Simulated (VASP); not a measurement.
Input of a VASP 6.6.1 run:

The input INCAR:

```
PREC = Accurate
ENCUT = 600
EDIFF = 1E-6
ISMEAR = 0
SIGMA = 0.1
LREAL = False
LASPH = True
NELM = 200
ALGO = Normal
ISIF = 2
LWAVE = False
LCHARG = False
GGA = PE
NBANDS = 36
GGA_COMPAT = False
LMAXMIX = 6
```

File KPOINTS:

```
regular mesh
0
Gamma
  6 6 2
```

POSCAR

```
ErAlF2
1.0
    3.7731983507     -0.0000000034      0.0000000000
   -1.8865991724      3.2676856270      0.0000000000
    0.0000000000      0.0000000000     12.6555253139
Er Al F
2 2 4
Direct
    0.0000000000      0.0000000000      0.5000000000
    0.0000000000      0.0000000000      0.0000000000
    0.6666666667      0.3333333333      0.2500000000
    0.3333333333      0.6666666667      0.7500000000
    0.3333333333      0.6666666667      0.4571195330
    0.6666666667      0.3333333333      0.9571195330
    0.3333333333      0.6666666667      0.0428804670
    0.6666666667      0.3333333333      0.5428804670
```

Potentials or basis: VASP PAW PBE potentials, release 64 (Er_3, Al, F), 4f in core.

The run is started by

```bash
$ cat potpaw_PBE.64/Er_3/POTCAR potpaw_PBE.64/Al/POTCAR potpaw_PBE.64/F/POTCAR > POTCAR
$ mpirun -np 1 vasp_std > vasp.out
```

(1) What does it give for the pressure?

(2) Estimate the largest force.

Answers

(1) 0.7 GPa.

(2) 0.060 eV/Å.

Caveat: the run has no spin polarisation.

Run time: the PBE single point behind this (8 atoms in its input) took 59 s of wall time on one MPI rank of AMD EPYC 9R45 (Zen 5). The host was shared, so the time is rough.
